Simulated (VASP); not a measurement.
Pt: single point with LDA

Pt:

```
Pt
1.0
     0.00000    1.94576    1.94576
     1.94576    0.00000    1.94576
     1.94576    1.94576    0.00000
Pt
1
Direct
  0.00000 0.00000 0.00000
```

| Quantity | Value |
| --- | --- |
| Program | VASP 6.6.1 |
| Task | single point |
| Functional | LDA |
| Potentials or basis | VASP PAW LDA potentials, release 64 (Pt) |
| Cutoff | 500 eV |
| k mesh | 9 × 9 × 9 |
| Occupations | methfessel-paxton, width 0.05 eV |
| Spin | no spin polarisation |
| Dipole correction | no |
| Further INCAR settings | ALGO = Normal; EDIFF = 1e-06; NBANDS = 11 |

```json
{"Pressure": "0.8 GPa", "Band gap on the k mesh": "zero (bands 5 and 6 overlap by 2.15 eV)"}
```

Levels at points of the mesh, in eV from the Fermi level:
| k point | band 3 | band 4 | band 5 | band 6 | band 7 | band 8 |
| --- | --- | --- | --- | --- | --- | --- |
| (0.00, 0.00, 0.00) | -3.99 | -3.99 | -1.71 | -1.71 | 14.52 | 19.58 |

It took 5 s on 1 thread of Intel Xeon 8481C, with other jobs on the host, peak memory 0.12 GiB.

Caveat: spin-orbit coupling is left out, which moves the levels of the heavy elements.
